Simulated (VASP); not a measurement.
# GaP (R-3m) in VASP: notebook, part 2 of 2

VASP 6.6.1. Earlier steps stand in the parts before.

## 3. Single point, LDA

INCAR

```
SYSTEM = GaP
PREC = Accurate
ENCUT = 500
EDIFF = 1E-6
ISMEAR = 1
SIGMA = 0.05
LREAL = .FALSE.
LASPH = .TRUE.
NELM = 120
ALGO = Normal
ISIF = 2
LWAVE = .FALSE.
LCHARG = .FALSE.
GGA = CA
NBANDS = 26
GGA_COMPAT = .FALSE.
```

KPOINTS

```
Automatic mesh
0
G
  12 12 12
  0 0 0
```

POSCAR

```
GaP
1.0
    1.9116707399      1.1037036163      6.6434226766
   -1.9116707399      1.1037036163      6.6434226766
    0.0000000000     -2.2074072326      6.6434226766
Ga P
2 2
Direct
    0.4353720000      0.4353720000      0.4353720000
    0.5646280000      0.5646280000      0.5646280000
    0.0573890000      0.0573890000      0.0573890000
    0.9426110000      0.9426110000      0.9426110000
```

Potentials or basis: VASP PAW LDA potentials, release 64 (Ga_d, P).

Launch:

```console
cat potpaw_LDA.64/Ga_d/POTCAR potpaw_LDA.64/P/POTCAR > POTCAR
mpirun -np 1 vasp_std > vasp.out
```

OUTCAR:

```text
SYSTEM = GaP
   PREC = Accurate
   ENCUT = 500
   EDIFF = 1E-6
   ISMEAR = 1
   LREAL = .FALSE.
   LASPH = .TRUE.
   NELM = 120
   ISIF = 2
   GGA = CA

 ion  position               nearest neighbor table
   1  0.435  0.435  0.435-   3 2.38   3 2.38   3 2.38   2 2.58
   2  0.565  0.565  0.565-   4 2.38   4 2.38   4 2.38   1 2.58
   3  0.057  0.057  0.057-   4 2.29   1 2.38   1 2.38   1 2.38
   4  0.943  0.943  0.943-   3 2.29   2 2.38   2 2.38   2 2.38

  LATTYP: Found a trigonal (rhomboedric) cell.
 ALAT       =     7.0005508034
 COS(alpha) =     0.8508608175

  Lattice vectors:

 A1 = (   1.9116707399,   1.1037036163,   6.6434226766)
 A2 = (  -1.9116707399,   1.1037036163,   6.6434226766)
 A3 = (   0.0000000000,  -2.2074072326,   6.6434226766)

Analysis of symmetry for initial positions (statically):
=====================================================================
 Subroutine PRICEL returns:
 Original cell was already a primitive cell.

 Routine SETGRP: Setting up the symmetry group for a
 trigonal (rhombohedral) supercell.

 Subroutine GETGRP returns: Found 12 space group operations
 (whereof 12 operations were pure point group operations)
[... 172 lines left out ...]
 cond. band min:       4.9567047093   @ k =   0.5000   0.5000   0.0000
 fundamental gap:      0.4770234528
 Fermi energy:         4.5111383640

 k-point     1 :       0.0000    0.0000    0.0000
  band No.  band energies     occupation
      1     -10.4270      2.00000
      2     -10.3355      2.00000
      3     -10.3355      2.00000
      4     -10.3295      2.00000
      5     -10.3295      2.00000
      6     -10.2688      2.00000
[... 685 lines left out ...]
     25      11.2840      0.00000
     26      12.4248      0.00000

 [... further k-points ...]

------------------------ aborting loop because EDIFF is reached ----------------------------------------

  FORCE on cell =-STRESS in cart. coord.  units (eV):
  Direction    XX          YY          ZZ          XY          YZ          ZX
  --------------------------------------------------------------------------------------
  -------------------------------------------------------------------------------------
  Total       -1.1192041     -1.1192041     -5.2907237      0.0000000      0.0000000      0.0000000
  in kB      -21.3211779    -21.3211779   -100.7898890      0.0000000      0.0000000      0.0000000
  external PRESSURE =     -47.8107483 kB  Pullay stress =       0.0000000 kB

 VOLUME and BASIS-vectors are now :
 -----------------------------------------------------------------------------
  energy-cutoff  :      500.00
  volume of cell :       84.10
      direct lattice vectors                 reciprocal lattice vectors
     1.911670740  1.103703616  6.643422677     0.261551317  0.151006723  0.050174940
    -1.911670740  1.103703616  6.643422677    -0.261551317  0.151006723  0.050174940
     0.000000000 -2.207407233  6.643422677     0.000000000 -0.302013447  0.050174940

 POSITION                                       TOTAL-FORCE (eV/Angst)
 -----------------------------------------------------------------------------------
      0.00000      0.00000      8.67708         0.000000      0.000000      0.217765
      0.00000      0.00000     11.25319         0.000000      0.000000     -0.217765
      0.00000      0.00000      1.14378         0.000000     -0.000000     -0.352186
      0.00000      0.00000     18.78649         0.000000      0.000000      0.352186
 -----------------------------------------------------------------------------------
    total drift:                                0.000000      0.000000      0.000000

  FREE ENERGIE OF THE ION-ELECTRON SYSTEM (eV)
  ---------------------------------------------------
  free  energy   TOTEN  =       -20.2538219032 eV

  energy  without entropy=      -20.2538389573  energy(sigma->0) =      -20.25382759
```

OSZICAR:

```text
N       E                     dE             d eps       ncg     rms          rms(c)
DAV:   1     0.228538433741E+03    0.22854E+03   -0.16752E+04  9934   0.195E+03
DAV:   2     0.643439960401E+01   -0.22210E+03   -0.21377E+03 10646   0.422E+02
DAV:   3    -0.197895574824E+02   -0.26224E+02   -0.25844E+02 12382   0.118E+02
DAV:   4    -0.206479814179E+02   -0.85842E+00   -0.85562E+00 11652   0.220E+01
DAV:   5    -0.206721606978E+02   -0.24179E-01   -0.24153E-01 13554   0.339E+00    0.626E+00
DAV:   6    -0.203470168074E+02    0.32514E+00   -0.37669E-01 13852   0.874E+00    0.367E+00
DAV:   7    -0.202565995101E+02    0.90417E-01   -0.26514E-01 11634   0.287E+00    0.845E-01
DAV:   8    -0.202540636011E+02    0.25359E-02   -0.32867E-02 11636   0.192E+00    0.277E-01
DAV:   9    -0.202538176828E+02    0.24592E-03   -0.30261E-03 13516   0.498E-01    0.105E-01
DAV:  10    -0.202538096970E+02    0.79858E-05   -0.44275E-04 12674   0.128E-01    0.417E-02
DAV:  11    -0.202538213121E+02   -0.11615E-04   -0.38194E-05 12606   0.547E-02    0.162E-02
DAV:  12    -0.202538219032E+02   -0.59111E-06   -0.26009E-06 10228   0.117E-02
   1 F= -.20253822E+02 E0= -.20253828E+02  d E =0.170541E-04
```

stdout:

```text
POSCAR found type information on POSCAR GaP
 POSCAR found :  2 types and       4 ions
 scaLAPACK will be used
 LDA part: xc-table for (Slater(with rela. corr.)+CA(PZ))
 , standard interpolation
 POSCAR, INCAR and KPOINTS ok, starting setup
 FFT: planning ... GRIDC
 FFT: planning ... GRID_SOFT
 FFT: planning ... GRID
 WAVECAR not read
 entering main loop
```

It took 15 min on 1 thread of Oxide Virtual Turin-like, shared host; peak memory 0.49 GiB.

What came out:

```
Free energy            : -20.2538 eV
Pressure               : -4.8 GPa
Largest force          : 0.352 eV/Å
Band gap on the k mesh : 0.48 eV (least direct gap 0.84 eV)
```

Forces in eV/Å, atoms in the order of the input:
```
Ga   0.000  0.000  0.218
Ga   0.000  0.000 -0.218
P    0.000  0.000 -0.352
P    0.000  0.000  0.352
```

Stress tensor (GPa, compression positive):
```
 -2.13   0.00   0.00
  0.00  -2.13   0.00
  0.00   0.00 -10.08
```

Levels at points of the mesh, in eV from the valence-band top:
```csv
k point,band 15,band 16,band 17,band 18,band 19,band 20,band 21,band 22
"(0.00, 0.00, 0.00)",-1.55,-0.40,0.00,0.00,0.84,1.35,2.66,3.80
"(0.50, 0.00, 0.00)",-4.45,-2.70,-2.66,-1.75,1.62,2.59,2.99,4.08
"(0.50, 0.50, 0.00)",-3.89,-2.93,-1.31,-0.66,0.48,1.20,1.54,3.69
"(0.50, 0.50, 0.50)",-1.46,-1.46,-0.20,-0.20,1.34,2.47,3.95,3.95
```

Caveat: the stress differs along the axes, from -10 to -2 GPa; semilocal functionals underestimate gaps, and a narrow one can read as zero.
